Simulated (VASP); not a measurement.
# TiTe (wurtzite type) (P6_3mc) in VASP: electric field gradients with PBE

Aim: the electric field gradients of TiTe (wurtzite type) with PBE.

All numbers are computed with VASP 6.6.1; they aren't measurements. Logs are shortened: lines on timing, memory, paths and dates and some standing lists are left out, and cuts for length are marked.

### 1 The cell of the first run

It takes space group P6_3mc (No. 186, hexagonal). The conventional cell has a = 3.633 Å, b = 3.633 Å, c = 8.936 Å, α = 90.00°, β = 90.00°, γ = 120.00°. Within 3.7 Å of Ti (site symmetry 3m) lie 4 Te at 2.73 Å and 6 Ti at 3.63 Å. Te (site symmetry 3m) has 4 Ti at 2.73 Å and 6 Te at 3.63 Å within 3.7 Å.

### 2 Electric field gradients, PBE

INCAR reads:

```
SYSTEM = TiTe
PREC = Accurate
ENCUT = 400
EDIFF = 1E-8
ISMEAR = -1
SIGMA = 0.05
LREAL = .FALSE.
LASPH = .TRUE.
NELM = 120
ALGO = Normal
ISIF = 2
LWAVE = .FALSE.
LCHARG = .FALSE.
GGA = PE
LEFG = .TRUE.
NBANDS = 26
GGA_COMPAT = .FALSE.
```

KPOINTS reads:

```
Automatic mesh
0
G
  8 8 5
  0 0 0
```

POSCAR reads:

```
TiTe
1.0
    3.6325874673      0.0000000000      0.0000000000
   -1.8162937337      3.1459130281      0.0000000000
    0.0000000000      0.0000000000      8.9363713932
Ti Te
2 2
Direct
    0.3333333333      0.6666666667      0.0353464749
    0.6666666667      0.3333333333      0.5353464749
    0.3333333333      0.6666666667      0.3406535251
    0.6666666667      0.3333333333      0.8406535251
```

Potentials or basis: VASP PAW PBE potentials, release 64 (Ti_sv, Te).

Started as:

```console
> cat potpaw_PBE.64/Ti_sv/POTCAR potpaw_PBE.64/Te/POTCAR > POTCAR
> mpirun -np 1 vasp_std > vasp.out
```

OUTCAR:

```text
SYSTEM = TiTe
   PREC = Accurate
   ENCUT = 400
   EDIFF = 1E-8
   ISMEAR = -1
   LREAL = .FALSE.
   LASPH = .TRUE.
   NELM = 120
   ISIF = 2
   GGA = PE

 ion  position               nearest neighbor table
   1  0.333  0.667  0.035-   4 2.73   4 2.73   4 2.73   3 2.73
   2  0.667  0.333  0.535-   3 2.73   3 2.73   3 2.73   4 2.73
   3  0.333  0.667  0.341-   2 2.73   2 2.73   2 2.73   1 2.73
   4  0.667  0.333  0.841-   1 2.73   1 2.73   1 2.73   2 2.73

  LATTYP: Found a hexagonal cell.
 ALAT       =     3.6325874673
 C/A-ratio  =     2.4600567705

  Lattice vectors:

 A1 = (   3.6325874673,   0.0000000000,   0.0000000000)
 A2 = (  -1.8162937337,   3.1459130281,   0.0000000000)
 A3 = (   0.0000000000,   0.0000000000,   8.9363713932)

Analysis of symmetry for initial positions (statically):
=====================================================================
 Subroutine PRICEL returns:
 Original cell was already a primitive cell.

 Routine SETGRP: Setting up the symmetry group for a
 hexagonal supercell.

 Subroutine GETGRP returns: Found 12 space group operations
 (whereof  6 operations were pure point group operations)
 out of a pool of 24 trial point group operations.

The static configuration has the point symmetry C_3v.
 The point group associated with its full space group is C_6v.

Analysis of symmetry for dynamics (positions and initial velocities):
=====================================================================
 Subroutine PRICEL returns:
 Original cell was already a primitive cell.

 Routine SETGRP: Setting up the symmetry group for a
 hexagonal supercell.

 Subroutine GETGRP returns: Found 12 space group operations
 (whereof  6 operations were pure point group operations)
 out of a pool of 24 trial point group operations.

The dynamic configuration has the point symmetry C_3v.
 The point group associated with its full space group is C_6v.

 Subroutine INISYM returns: Found 12 space group operations
 (whereof  6 operations are pure point group operations),
 and found     1 'primitive' translations

----------------------------------------------------------------------------------------

                                     Primitive cell

  volume of cell :     102.1231

  direct lattice vectors                    reciprocal lattice vectors
     3.632587467  0.000000000  0.000000000     0.275285870  0.158936371  0.000000000
    -1.816293734  3.145913028  0.000000000     0.000000000  0.317872742  0.000000000
     0.000000000  0.000000000  8.936371393     0.000000000  0.000000000  0.111902243

  length of vectors
     3.632587467  3.632587467  8.936371393     0.317872742  0.317872742  0.111902243

  position of ions in fractional coordinates (direct lattice)
     0.333333333  0.666666667  0.035346475
     0.666666667  0.333333333  0.535346475
     0.333333333  0.666666667  0.340653525
     0.666666667  0.333333333  0.840653525

  ion indices of the primitive-cell ions
   primitive index   ion index
                 1           1
                 2           2
                 3           3
                 4           4

----------------------------------------------------------------------------------------

 KPOINTS: Automatic mesh

Automatic generation of k-mesh.
 Grid dimensions read from file:
 generate k-points for:    8    8    5

 Generating k-lattice:

  Cartesian coordinates                     Fractional coordinates (reciprocal lattice)
     0.034410734  0.019867046  0.000000000     0.125000000  0.000000000  0.000000000
     0.000000000  0.039734093  0.000000000     0.000000000  0.125000000  0.000000000
     0.000000000  0.000000000  0.022380449     0.000000000  0.000000000  0.200000000

  Length of vectors
     0.039734093  0.039734093  0.022380449

[... 39 lines left out ...]
   dimension x,y,z NGXF=    48 NGYF=   48 NGZF=  120
   ions per type =               2   2
   NGX,Y,Z   is equivalent  to a cutoff of  10.98, 10.98, 11.16 a.u.
   NGXF,Y,Z  is equivalent  to a cutoff of  21.97, 21.97, 22.32 a.u.
 SYSTEM =  TiTe
   PREC   = accura    normal or accurate (medium, high low for compatibility)
   ISTART =      0    job   : 0-new  1-cont  2-samecut
   ICHARG =      2    charge: 1-file 2-atom 10-const
   ISPIN  =      1    spin polarized calculation?
   LNONCOLLINEAR =      F non collinear calculations
   LSORBIT =      F    spin-orbit coupling
   LASPH  =      T    aspherical Exc in radial PAW
   ENCUT  =  400.0 eV  29.40 Ry    5.42 a.u.   5.92  5.92 14.57*2*pi/ulx,y,z
   NELM   =    120;   NELMIN=  2; NELMDL= -5     # of ELM steps
   EDIFF  = 0.1E-07   stopping-criterion for ELM
   LREAL  =      F    real-space projection
   EDIFFG = 0.1E-06   stopping-criterion for IOM
   NSW    =      0    number of steps for IOM
   IBRION =     -1    ionic relax: 0-MD 1-quasi-New 2-CG
   NFREE  =      0    steps in history (QN), initial steepest desc. (CG)
   ISIF   =      2    stress and relaxation
   ISYM   =      2    0-nonsym 1-usesym 2-fastsym
   POTIM  = 0.5000    time-step for ionic-motion
   TEBEG  =    0.0;   TEEND  =   0.0 temperature during run
   PSTRESS=    0.0 pullay stress
   NELECT =      36.0000    total number of electrons
   NUPDOWN=      -1.0000    fix difference up-down
   EMIN   =  10.00;   EMAX   =-10.00  energy-range for DOS
   EFERMI =   0.00;   METHOD = LEGACY
   ISMEAR =    -1;   SIGMA  =   0.05  broadening in eV -4-tet -1-fermi 0-gaus
   EFERMI_NEDOS =   21; number of points for ismear=-14 and -15
   IALGO  =     38    algorithm
   IMIX   =      4    mixing-type and parameters
     AMIX     =   0.40;   BMIX     =  1.00
     AMIX_MAG =   1.60;   BMIX_MAG =  1.00
  volume/ion in A,a.u.               =      25.53       172.29
  Fermi-wavevector in a.u.,A,eV,Ry     =   1.156470  2.185411 18.196739  1.337423
  Thomas-Fermi vector in A             =   2.293090
   LORBIT       =      0    0 simple, 1 ext, 2 COOP (PROOUT), +10 PAW based schemes
   GGA     = PE    functional components
   LHFCALC =     F    Hartree Fock is set to
   AEXX    =    0.0000 exact exchange contribution
   IVDW    =     0    specifies the selected vdW correction
   LEPSILON=     F    determine dielectric tensor
   LRPA    =     F    only Hartree local field effects (RPA)
 non-spin polarized calculation
  energy-cutoff  :      400.00
  volume of cell :      102.12
 maximum number of plane-waves:      1872
 NGX is ok and might be reduce to    24
   NGX = 11   NGY = 11   NGZ = 29

 number of electron      35.9999981 magnetization

 Free energy of the ion-electron system (eV)
  ---------------------------------------------------
  ext. energy  EPLUGINS =         0.00000000
  ---------------------------------------------------
  free energy    TOTEN  =       -22.55716688 eV

  energy without entropy =      -22.52720174  energy(sigma->0) =      -22.54218431

 E-fermi :   7.0386     XC(G=0):  -9.9598

 val. band max:        7.0381334823   @ k =   0.2500   0.0000   0.0000
 cond. band min:       7.0476902397   @ k =   0.2500   0.2500   0.0000
 fundamental gap:      0.0095567574
 Fermi energy:         7.0386444576

 k-point     1 :       0.0000    0.0000    0.0000
  band No.  band energies     occupation
      1     -50.2467      2.00000
      2     -50.2465      2.00000
      3     -26.5163      2.00000
      4     -26.5163      2.00000
      5     -26.5156      2.00000
      6     -26.5156      2.00000
[... 685 lines left out ...]
     25       9.1146      0.00000
     26       9.5712      0.00000

 [... further k-points ...]

------------------------ aborting loop because EDIFF is reached ----------------------------------------

  FORCE on cell =-STRESS in cart. coord.  units (eV):
  Direction    XX          YY          ZZ          XY          YZ          ZX
  --------------------------------------------------------------------------------------
  -------------------------------------------------------------------------------------
  Total       -0.1060974     -0.1060974     -0.0786100      0.0000000      0.0000000     -0.0000000
  in kB       -1.6645286     -1.6645286     -1.2332872      0.0000000      0.0000000     -0.0000000
  external PRESSURE =      -1.5207815 kB  Pullay stress =       0.0000000 kB

 VOLUME and BASIS-vectors are now :
 -----------------------------------------------------------------------------
  energy-cutoff  :      400.00
  volume of cell :      102.12
      direct lattice vectors                 reciprocal lattice vectors
     3.632587467  0.000000000  0.000000000     0.275285870  0.158936371  0.000000000
    -1.816293734  3.145913028  0.000000000     0.000000000  0.317872742  0.000000000
     0.000000000  0.000000000  8.936371393     0.000000000  0.000000000  0.111902243

 POSITION                                       TOTAL-FORCE (eV/Angst)
 -----------------------------------------------------------------------------------
     -0.00000      2.09728      0.31587        -0.000000     -0.000000      0.005674
      1.81629      1.04864      4.78405         0.000000     -0.000000      0.005674
     -0.00000      2.09728      3.04421        -0.000000      0.000000     -0.005674
      1.81629      1.04864      7.51239         0.000000      0.000000     -0.005674
 -----------------------------------------------------------------------------------
    total drift:                               -0.000000      0.000000      0.000720

  FREE ENERGIE OF THE ION-ELECTRON SYSTEM (eV)
  ---------------------------------------------------
  free  energy   TOTEN  =       -22.5571668795 eV

  energy  without entropy=      -22.5272017422  energy(sigma->0) =      -22.54218431

 Electric field gradients (V/A^2)
---------------------------------------------------------------------
 ion       V_xx      V_yy      V_zz      V_xy      V_xz      V_yz
---------------------------------------------------------------------
   1      18.993    18.996   -37.989     0.002    -0.000     0.000
   2      18.993    18.996   -37.989     0.002     0.000    -0.000
   3      18.781    18.780   -37.561    -0.000    -0.000     0.000
   4      18.781    18.780   -37.561    -0.000     0.000    -0.000
---------------------------------------------------------------------

 Electric field gradients after diagonalization (V/A^2)
 (convention: |V_zz| > |V_xx| > |V_yy|)
----------------------------------------------------------------------
 ion       V_xx      V_yy      V_zz     asymmetry (V_yy - V_xx)/ V_zz
----------------------------------------------------------------------
   1      18.997    18.992   -37.989       0.000
   2      18.997    18.992   -37.989       0.000
   3      18.781    18.780   -37.561       0.000
   4      18.781    18.780   -37.561       0.000
----------------------------------------------------------------------

           NMR quadrupolar parameters

 Cq : quadrupolar parameter    Cq=e*Q*V_zz/h
 eta: asymmetry parameters     (V_yy - V_xx)/ V_zz
 Q  : nuclear electric quadrupole moment in mb (millibarn)
----------------------------------------------------------------------
 ion       Cq(MHz)       eta       Q (mb)
----------------------------------------------------------------------
   1      -0.092       0.000       1.000
   2      -0.092       0.000       1.000
   3      -0.091       0.000       1.000
   4      -0.091       0.000       1.000
----------------------------------------------------------------------
```

Wall time 1.9 min (1 thread of Intel Xeon (Emerald Rapids), shared host); peak memory 0.2 GiB.

What came out:

```
Free energy                             : -22.5572 eV
Pressure                                : -0.2 GPa
Largest force                           : 0.006 eV/Å
Band gap on the k mesh                  : zero (bands 18 and 19 overlap by 0.01 eV)
Largest electric field gradient by atom : Ti -38.0; Te -37.6 V/Å²
```

Forces in eV/Å, atoms in the order of the input:
```
Ti   0.000  0.000  0.006
Ti   0.000  0.000  0.006
Te   0.000  0.000 -0.006
Te   0.000  0.000 -0.006
```

Levels at points of the mesh, in eV from the Fermi level:
| k point | band 14 | band 15 | band 16 | band 17 | band 18 | band 19 | band 20 | band 21 | band 22 | band 23 |
| --- | --- | --- | --- | --- | --- | --- | --- | --- | --- | --- |
| (0.00, 0.00, 0.00) | -1.07 | -0.71 | -0.71 | -0.67 | -0.38 | 0.57 | 0.57 | 0.81 | 0.81 | 2.21 |
| (0.50, 0.00, 0.00) | -3.15 | -1.93 | -1.29 | -0.76 | -0.52 | 0.18 | 0.59 | 1.22 | 1.51 | 1.55 |

Electric field gradients, principal values (V/Å²):
```
atom   least  middle  greatest (by size)
1 Ti  18.992  18.997             -37.989
2 Ti  18.992  18.997             -37.989
3 Te  18.780  18.781             -37.561
4 Te  18.780  18.781             -37.561
```

Caveat: without QUAD_EFG the Cq values of the log hold for a quadrupole moment of 1 mb, not for the nuclei; spin-orbit coupling is left out, which moves the levels of the heavy elements.
